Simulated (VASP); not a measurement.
The system is Cs3TlN2.

```
Cs Tl N
1.0
     4.71085    0.00000    0.00000
    -2.35543    4.07972    0.00000
     0.00000    0.00000   10.92097
Cs Tl N
3 1 2
Direct
  0.33333 0.66667 0.41866
  0.66667 0.33333 0.58134
  0.00000 0.00000 0.00000
  0.00000 0.00000 0.50000
  0.00000 0.00000 0.81047
  0.00000 0.00000 0.18953
```

The cell was generated, and may not be a known phase.

* Program: VASP 6.6.1
* Task: relaxation of cell and atoms
* Functional: PBE
* Potentials or basis: VASP PAW PBE potentials, release 64 (Cs_sv, Tl_d, N)
* Cutoff: 600 eV
* k mesh: 3 × 3 × 1
* Occupations: gaussian, width 0.15 eV
* Spin: no spin polarisation

At the start: pressure 13.0 GPa; volume 34.98 Å³/atom.

Q: Where does the relaxation end?

A: Over 35 steps the energy falls by 1902.2 meV/atom and the volume is 46.27 Å³/atom (+32.3 %); space group P-3m1 (No. 164, to 0.1 Å) before and after.

Step by step:
```
step  energy change (eV)  largest force (eV/Å)  pressure (GPa)  volume (Å³)
   1              0.0000                5.0643           13.02       209.89
   2             -5.0389                1.5880            0.54       307.77
   3             -5.3094                1.3478           -0.22       331.02
   4             -5.4738                1.0004           -1.25       380.79
   5             -5.4776                1.0601           -1.08       370.76
   6             -6.0374                1.0262           -1.04       353.86
   7             -6.6923                4.3679            1.61       299.71
   8             -6.7964                1.8390           -0.30       323.14
   9             -6.8700                2.6066            0.24       314.05
  10             -7.1773                2.2081            0.18       307.77
  11             -7.4595                0.4950            0.62       288.55
  12             -7.4915                0.6906            0.52       292.40
  13             -7.6531                0.5289            0.00       295.92
  14             -7.7092                0.5363           -0.31       298.75
  15             -7.7351                0.5397           -0.55       304.01
  16             -8.1605                3.1315           -0.84       313.03
  17             -8.2314                0.9743           -1.75       325.32
  18             -8.4071                1.6956           -1.51       320.01
  19             -8.4107                2.0507           -1.38       318.06
  20             -8.5626                1.8306           -1.51       316.23
  21             -8.7791                1.5097           -1.65       312.07
  22             -8.9594                1.3002           -1.48       302.68
  23             -9.5934                1.7994           -1.41       289.58
  24            -11.1122                0.8047            1.80       251.10
  25            -11.0647                0.6705            0.36       258.90
  26            -11.1302                0.2946            1.15       254.17
  27            -11.1307                0.3072            1.33       253.22
  28            -11.2571                0.9330            1.15       262.14
  29            -11.2782                1.4807            1.13       269.03
  30            -11.3625                0.7926            0.26       278.41
  31            -11.3821                0.3140           -0.34       286.13
  32            -11.3905                0.2712           -0.29       284.79
  33            -11.4082                0.1359           -0.14       280.77
  34            -11.4029                0.1682            0.27       272.81
  35            -11.4131                0.0557            0.01       277.63
```

Final structure:
```xyz
6
Lattice="5.6645 0.0000 0.0000 -2.8322 4.9056 0.0000 0.0000 0.0000 9.9912" Properties=species:S:1:pos:R:3 pbc="T T T"
Cs    0.0000    3.2704    2.9876
Cs    2.8322    1.6352    7.0036
Cs    0.0000    0.0000    0.0000
Tl    0.0000    0.0000    4.9956
N     0.0000    0.0000    7.0124
N     0.0000    0.0000    2.9787
```

Caveat: the k points lie up to 0.63 Å⁻¹ apart in the final cell; the volume moved by over 15 % at a fixed basis, so the end points are rough; the relaxation stopped at a loose force limit of 0.08 eV/Å, so its end isn't a converged minimum.

Timing: the PBE cell relaxation behind this (6 atoms in its input) took 24 min of wall time on one MPI rank of Intel Xeon 8481C. Launch command: `mpirun -np 1 vasp_std > vasp.out`. The host was shared with other jobs, which can slow a run.
